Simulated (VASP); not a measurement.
# Na (P6_3/mmc) in VASP: single point with PBE+D3(BJ)

Aim: the single point of Na with PBE+D3(BJ).

Everything below comes from runs of VASP 6.6.1. Logs are shortened: lines on timing, memory, paths and dates and some standing lists are left out, and cuts for length are marked.

### 1 The cell of the first run

It takes space group P6_3/mmc (No. 194, hexagonal). The conventional cell has a = 3.650 Å, b = 3.650 Å, c = 11.836 Å, α = 90.00°, β = 90.00°, γ = 120.00°. Na (site symmetry -3m) has 12 Na at 3.63 to 3.65 Å within 4.8 Å. Na (site symmetry -6m2) has 12 Na at 3.63 to 3.65 Å within 4.8 Å.

### 2 Single point, PBE+D3(BJ)

Contents of INCAR:

```
ALGO = Fast ; EDIFF = 1E-6
ENCUT = 520 ; GGA = PE
ISIF = 2 ; ISMEAR = 0
IVDW = 12 ; LASPH = True
LCHARG = False ; LREAL = False
LWAVE = False ; NBANDS = 22
NELM = 80 ; PREC = Accurate
SIGMA = 0.1
```

Contents of KPOINTS:

```
k-points
0
Gamma
  12 12 4
```

Contents of POSCAR:

```
Na
1.0
    3.6497977387      0.0000000000      0.0000000000
   -1.8248988693      3.1608175604      0.0000000000
    0.0000000000      0.0000000000     11.8356927008
Na
4
Direct
    0.0000000000      0.0000000000      0.0000000000
    0.3333333333      0.6666666667      0.7500000000
    0.0000000000      0.0000000000      0.5000000000
    0.6666666667      0.3333333333      0.2500000000
```

Potentials or basis: VASP PAW PBE potentials, release 64 (Na_pv).

Command:

```sh
> cat potpaw_PBE.64/Na_pv/POTCAR > POTCAR
> mpirun -np 1 vasp_std > vasp.out
```

OUTCAR:

```text
EDIFF = 1E-6
   ENCUT = 520
   GGA = PE
   ISIF = 2
   ISMEAR = 0
   IVDW = 12
   LASPH = True
   LREAL = False
   NELM = 80
   PREC = Accurate
 IVDW          = 12

 ion  position               nearest neighbor table
   1  0.000  0.000  0.000-
   2  0.333  0.667  0.750-
   3  0.000  0.000  0.500-
   4  0.667  0.333  0.250-

  LATTYP: Found a hexagonal cell.
 ALAT       =     3.6497977387
 C/A-ratio  =     3.2428352331

  Lattice vectors:

 A1 = (   3.6497977387,   0.0000000000,   0.0000000000)
 A2 = (  -1.8248988693,   3.1608175604,   0.0000000000)
 A3 = (   0.0000000000,   0.0000000000,  11.8356927008)

Analysis of symmetry for initial positions (statically):
=====================================================================
 Subroutine PRICEL returns:
 Original cell was already a primitive cell.

 Routine SETGRP: Setting up the symmetry group for a
 hexagonal supercell.

 Subroutine GETGRP returns: Found 24 space group operations
 (whereof 12 operations were pure point group operations)
 out of a pool of 24 trial point group operations.

The static configuration has the point symmetry D_3d.
 The point group associated with its full space group is D_6h.

Analysis of symmetry for dynamics (positions and initial velocities):
=====================================================================
 Subroutine PRICEL returns:
 Original cell was already a primitive cell.

 Routine SETGRP: Setting up the symmetry group for a
 hexagonal supercell.

 Subroutine GETGRP returns: Found 24 space group operations
 (whereof 12 operations were pure point group operations)
 out of a pool of 24 trial point group operations.

The dynamic configuration has the point symmetry D_3d.
 The point group associated with its full space group is D_6h.

 Subroutine INISYM returns: Found 24 space group operations
 (whereof 12 operations are pure point group operations),
 and found     1 'primitive' translations

----------------------------------------------------------------------------------------

                                     Primitive cell

  volume of cell :     136.5406

  direct lattice vectors                    reciprocal lattice vectors
     3.649797739  0.000000000  0.000000000     0.273987786  0.158186922  0.000000000
    -1.824898869  3.160817560  0.000000000     0.000000000  0.316373843  0.000000000
     0.000000000  0.000000000 11.835692701     0.000000000  0.000000000  0.084490196

  length of vectors
     3.649797739  3.649797739 11.835692701     0.316373843  0.316373843  0.084490196

  position of ions in fractional coordinates (direct lattice)
     0.000000000  0.000000000  0.000000000
     0.333333333  0.666666667  0.750000000
     0.000000000  0.000000000  0.500000000
     0.666666667  0.333333333  0.250000000

  ion indices of the primitive-cell ions
   primitive index   ion index
                 1           1
                 2           2
                 3           3
                 4           4

----------------------------------------------------------------------------------------

 KPOINTS: k-points

Automatic generation of k-mesh.
 Grid dimensions read from file:
 generate k-points for:   12   12    4

 Generating k-lattice:

  Cartesian coordinates                     Fractional coordinates (reciprocal lattice)
     0.022832315  0.013182243  0.000000000     0.083333333  0.000000000  0.000000000
     0.000000000  0.026364487  0.000000000     0.000000000  0.083333333  0.000000000
     0.000000000  0.000000000  0.021122549     0.000000000  0.000000000  0.250000000

  Length of vectors
     0.026364487  0.026364487  0.021122549

  Shift w.r.t. Gamma in fractional coordinates (k-lattice)
     0.000000000  0.000000000  0.000000000

 Subroutine IBZKPT returns following result:
 ===========================================

 Found     57 irreducible k-points:

 Following reciprocal coordinates:
            Coordinates               Weight
  0.000000  0.000000  0.000000      1.000000
  0.083333 -0.000000  0.000000      6.000000
  0.166667 -0.000000  0.000000      6.000000
  0.250000  0.000000  0.000000      6.000000
  0.333333  0.000000  0.000000      6.000000
  0.416667 -0.000000  0.000000      6.000000
[... 16 lines left out ...]
  0.250000  0.000000  0.250000     12.000000
  0.333333  0.000000  0.250000     12.000000
 [... further k-points ...]
   k-points           NKPTS =     57   k-points in BZ     NKDIM =     57   number of bands    NBANDS=     22
   number of dos      NEDOS =    301   number of ions     NIONS =      4
   total plane-waves  NPLWV =  70560
   dimension x,y,z NGX =    28 NGY =   28 NGZ =   90
   dimension x,y,z NGXF=    56 NGYF=   56 NGZF=  180
   ions per type =               4
   NGX,Y,Z   is equivalent  to a cutoff of  12.75, 12.75, 12.64 a.u.
   NGXF,Y,Z  is equivalent  to a cutoff of  25.51, 25.51, 25.28 a.u.
 SYSTEM =  unknown system
   PREC   = accura    normal or accurate (medium, high low for compatibility)
   ISTART =      0    job   : 0-new  1-cont  2-samecut
   ICHARG =      2    charge: 1-file 2-atom 10-const
   ISPIN  =      1    spin polarized calculation?
   LNONCOLLINEAR =      F non collinear calculations
   LSORBIT =      F    spin-orbit coupling
   LASPH  =      T    aspherical Exc in radial PAW
   ENCUT  =  520.0 eV  38.22 Ry    6.18 a.u.   6.79  6.79 22.01*2*pi/ulx,y,z
   NELM   =     80;   NELMIN=  2; NELMDL= -5     # of ELM steps
   EDIFF  = 0.1E-05   stopping-criterion for ELM
   LREAL  =      F    real-space projection
   EDIFFG = 0.1E-04   stopping-criterion for IOM
   NSW    =      0    number of steps for IOM
   IBRION =     -1    ionic relax: 0-MD 1-quasi-New 2-CG
   NFREE  =      0    steps in history (QN), initial steepest desc. (CG)
   ISIF   =      2    stress and relaxation
   ISYM   =      2    0-nonsym 1-usesym 2-fastsym
   POTIM  = 0.5000    time-step for ionic-motion
   TEBEG  =    0.0;   TEEND  =   0.0 temperature during run
   PSTRESS=    0.0 pullay stress
   NELECT =      28.0000    total number of electrons
   NUPDOWN=      -1.0000    fix difference up-down
   EMIN   =  10.00;   EMAX   =-10.00  energy-range for DOS
   EFERMI =   0.00;   METHOD = LEGACY
   ISMEAR =     0;   SIGMA  =   0.10  broadening in eV -4-tet -1-fermi 0-gaus
   EFERMI_NEDOS =   21; number of points for ismear=-14 and -15
   IALGO  =     68    algorithm
   IMIX   =      4    mixing-type and parameters
     AMIX     =   0.40;   BMIX     =  1.00
     AMIX_MAG =   1.60;   BMIX_MAG =  1.00
  volume/ion in A,a.u.               =      34.14       230.36
  Fermi-wavevector in a.u.,A,eV,Ry     =   0.965399  1.824340 12.680567  0.931995
  Thomas-Fermi vector in A             =   2.095112
   LORBIT       =      0    0 simple, 1 ext, 2 COOP (PROOUT), +10 PAW based schemes
   GGA     = PE    functional components
   LHFCALC =     F    Hartree Fock is set to
   AEXX    =    0.0000 exact exchange contribution
   IVDW    =    12    specifies the selected vdW correction
   LEPSILON=     F    determine dielectric tensor
   LRPA    =     F    only Hartree local field effects (RPA)
 non-spin polarized calculation
 RMM-DIIS sequential band-by-band and
 Gauss-broadening in eV      SIGMA  =   0.10
  energy-cutoff  :      520.00
  volume of cell :      136.54
 maximum number of plane-waves:      3714
 NGX is ok and might be reduce to    28
   NGX = 13   NGY = 13   NGZ = 45

 number of electron      28.0000014 magnetization

 Free energy of the ion-electron system (eV)
  ---------------------------------------------------
  ext. energy  EPLUGINS =         0.00000000
  ---------------------------------------------------
  free energy    TOTEN  =        -5.23276371 eV

  energy without entropy =       -5.22603664  energy(sigma->0) =       -5.22940018

 E-fermi :   0.5680     XC(G=0):  -6.7207

 val. band max:        0.5510115319   @ k =   0.2500   0.2500   0.2500
 cond. band min:       0.6272037801   @ k =   0.4167   0.0833   0.5000
 fundamental gap:      0.0761922482
 Fermi energy:         0.5680341155

 k-point     1 :       0.0000    0.0000    0.0000
  band No.  band energies     occupation
      1     -24.3086      2.00000
      2     -24.2850      2.00000
      3     -24.2846      2.00000
      4     -24.2673      2.00000
      5     -24.2673      2.00000
      6     -24.2640      2.00000
[... 14 lines left out ...]
     21      11.0310      0.00000
     22      11.2406      0.00000

 k-point     2 :       0.0833   -0.0000    0.0000
  band No.  band energies     occupation
      1     -24.3075      2.00000
      2     -24.2853      2.00000
      3     -24.2849      2.00000
      4     -24.2696      2.00000
      5     -24.2680      2.00000
      6     -24.2657      2.00000
[... 14 lines left out ...]
     21      10.0089      0.00000
     22      10.1163      0.00000

 k-point     3 :       0.1667   -0.0000    0.0000
  band No.  band energies     occupation
      1     -24.3045      2.00000
      2     -24.2869      2.00000
      3     -24.2867      2.00000
      4     -24.2756      2.00000
      5     -24.2708      2.00000
      6     -24.2700      2.00000
[... 14 lines left out ...]
     21       8.1965      0.00000
     22       8.2666      0.00000
[... 476 lines left out ...]
 k-point    23 :       0.2500    0.0000    0.2500
  band No.  band energies     occupation
      1     -24.2996      2.00000
      2     -24.2948      2.00000
      3     -24.2877      2.00000
      4     -24.2820      2.00000
      5     -24.2810      2.00000
      6     -24.2756      2.00000
[... 14 lines left out ...]
     21       6.8619      0.00000
     22       8.1349      0.00000

 k-point    24 :       0.3333    0.0000    0.2500
  band No.  band energies     occupation
      1     -24.2999      2.00000
      2     -24.2967      2.00000
      3     -24.2959      2.00000
      4     -24.2899      2.00000
      5     -24.2868      2.00000
      6     -24.2777      2.00000
[... 14 lines left out ...]
     21       6.5485      0.00000
     22       6.7042      0.00000

 [... further k-points ...]

------------------------ aborting loop because EDIFF is reached ----------------------------------------

 Edisp (eV)   -0.66639

 E8    (eV) :    -0.3241

  FORCE on cell =-STRESS in cart. coord.  units (eV):
  Direction    XX          YY          ZZ          XY          YZ          ZX
  --------------------------------------------------------------------------------------
  -------------------------------------------------------------------------------------
  Total      -0.04857    -0.04857    -0.04367    -0.00000     0.00000     0.00000
  in kB      -0.56991    -0.56991    -0.51241    -0.00000     0.00000     0.00000
  external pressure =       -0.55 kB  Pullay stress =        0.00 kB

 VOLUME and BASIS-vectors are now :
 -----------------------------------------------------------------------------
  energy-cutoff  :      520.00
  volume of cell :      136.54
      direct lattice vectors                 reciprocal lattice vectors
     3.649797739  0.000000000  0.000000000     0.273987786  0.158186922  0.000000000
    -1.824898869  3.160817560  0.000000000     0.000000000  0.316373843  0.000000000
     0.000000000  0.000000000 11.835692701     0.000000000  0.000000000  0.084490196

 POSITION                                       TOTAL-FORCE (eV/Angst)
 -----------------------------------------------------------------------------------
      0.00000      0.00000      0.00000        -0.000000      0.000000      0.000000
     -0.00000      2.10721      8.87677         0.000000     -0.000000     -0.000000
      0.00000      0.00000      5.91785        -0.000000      0.000000      0.000000
      1.82490      1.05361      2.95892        -0.000000      0.000000     -0.000000
 -----------------------------------------------------------------------------------
    total drift:                                0.000000      0.000000      0.000000

  FREE ENERGIE OF THE ION-ELECTRON SYSTEM (eV)
  ---------------------------------------------------
  free  energy   TOTEN  =        -5.8991522342 eV

  energy  without entropy=       -5.8924251634  energy(sigma->0) =       -5.89578870
```

Run time: 3 min. Hardware: 1 thread of Oxide Virtual Turin-like, shared host; peak memory 0.27 GiB.

Results:

| Property | Result |
| --- | --- |
| Free energy | -5.8992 eV |
| Pressure | -0.1 GPa |
| Band gap on the k mesh | zero (band 14 reaches 2.11 eV, above the bottom of band 15 at -1.78 eV) |
| Dispersion energy per atom | -0.167 eV |

Caveat: pairwise dispersion overbinds metals, which lowers pressure and volume.
